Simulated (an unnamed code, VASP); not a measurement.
**Two plane-wave programs on SiO2**

The input INCAR:

```
SYSTEM = SiO2
ALGO     = Normal         ! electronic algorithm
EDIFF    = 1E-6           ! SCF threshold, eV
EDIFFG   = -0.005         ! ionic threshold
ENCUT    = 600            ! plane-wave cutoff, eV
GGA      = CA             ! functional
IBRION   = 2              ! ionic algorithm
ISIF     = 3              ! what is computed and relaxed
ISMEAR   = 0              ! smearing method
LASPH    = .True.         ! aspherical terms in the spheres
LCHARG   = .False.        ! write CHGCAR
LREAL    = .False.        ! projectors in reciprocal space
LWAVE    = .False.        ! write WAVECAR
NELM     = 100            ! most SCF steps
NSW      = 100            ! ionic steps
PREC     = Accurate       ! precision mode
SIGMA    = 0.02           ! smearing width, eV
```

KPOINTS

```
k-points
0
Gamma
  6 6 4
  0 0 0
```

POSCAR

```
SiO2
1.0
    4.9329000000      0.0000000000      0.0000000000
    0.0000000000      4.9329000000      0.0000000000
    0.0000000000      0.0000000000      6.4645000000
Si O
4 8
Direct
    0.8177050000      0.8177050000      0.5000000000
    0.6822950000      0.3177050000      0.2500000000
    0.1822950000      0.1822950000      0.0000000000
    0.3177050000      0.6822950000      0.7500000000
    0.2683400000      0.3645700000      0.8019300000
    0.1354300000      0.7683400000      0.5519300000
    0.7316600000      0.6354300000      0.3019300000
    0.8645700000      0.2316600000      0.0519300000
    0.7683400000      0.1354300000      0.4480700000
    0.6354300000      0.7316600000      0.6980700000
    0.2316600000      0.8645700000      0.9480700000
    0.3645700000      0.2683400000      0.1980700000
```

Input for the unnamed code:

```yaml
crystal:
  lattice:
    - [4.9329, 0.0, 0.0]
    - [0.0, 4.9329, 0.0]
    - [0.0, 0.0, 6.4645]
  atoms:
    - { symbol: Si, position: [0.817705, 0.817705, 0.5] }
    - { symbol: Si, position: [0.682295, 0.317705, 0.25] }
    - { symbol: Si, position: [0.182295, 0.182295, 0.0] }
    - { symbol: Si, position: [0.317705, 0.682295, 0.75] }
    - { symbol: O, position: [0.26834, 0.36457, 0.80193] }
    - { symbol: O, position: [0.13543, 0.76834, 0.55193] }
    - { symbol: O, position: [0.73166, 0.63543, 0.30193] }
    - { symbol: O, position: [0.86457, 0.23166, 0.05193] }
    - { symbol: O, position: [0.76834, 0.13543, 0.44807] }
    - { symbol: O, position: [0.63543, 0.73166, 0.69807] }
    - { symbol: O, position: [0.23166, 0.86457, 0.94807] }
    - { symbol: O, position: [0.36457, 0.26834, 0.19807] }
basis:
  ecutwfc: 420
kpoints:
  mp_grid: { grid: [6, 6, 4] }
hamiltonian:
  xc: lda
scf:
  occupations: { method: gaussian, width: 0.02 }
output:
  forces: true
  stress: true
  eigenvalues: true
  write_density: true
  write_potential: true
  elf: true
  volumetric_format: npy
relax:
  adjacent_minimum: "off"
  f_tol: 0.005
  max_steps: 80
  cell: { stress_tol: 0.05 }
```

Alike in both runs: task relaxation of cell and atoms; functional LDA; k mesh 6 × 6 × 4; occupations gaussian, width 0.02 eV; no spin polarisation.

|  | VASP | unnamed code |
| --- | --- | --- |
| version | VASP 6.6.1 | unnamed code |
| potentials or method | VASP PAW LDA potentials, release 64 (Si, O) | scalar-relativistic, plane waves, PAW |
| plane-wave cutoff (eV) | 600 | 420 |
| valence electrons in the cell | 64 | 64 |

VASP gave:

| Item | Value |
| --- | --- |
| gap on the k mesh at the Fermi level, each at its own relaxed structure (eV) | 5.56 |
| relaxed volume (Å³/atom) | 13.89 |
| relaxed length of the cell vector where the two differ most in proportion (Å) | 4.932 |

Estimate the unnamed code's values.

gap on the k mesh at the Fermi level, each at its own relaxed structure (eV): 5.56; relaxed volume (Å³/atom): 13.95; relaxed length of the cell vector where the two differ most in proportion (Å): 4.941.

LDA's correlation is that of Perdew and Zunger in VASP and of Perdew and Wang (1992) in the unnamed code.

How long it took:

|  | unnamed code | VASP |
| --- | --- | --- |
| wall time | 30 s | not given |
| run on | 4 threads | 1 core |
| processor | Intel Xeon 6975P-C (Granite Rapids) | Intel Xeon 6975P-C (Granite Rapids) |
| launch command | `dft run input.yaml --threads 4 --pin off --max-ram 12288MiB --backend cpu --events-out ev --progress --plain --runs-dir out` | `mpirun -np 1 vasp_std > vasp.out` |

Each time is that of a single run on a shared host, so it is rough. The unnamed code's time covers its whole relaxation, of 12 steps. The unnamed code was a development build. These times show the scale of the cost.
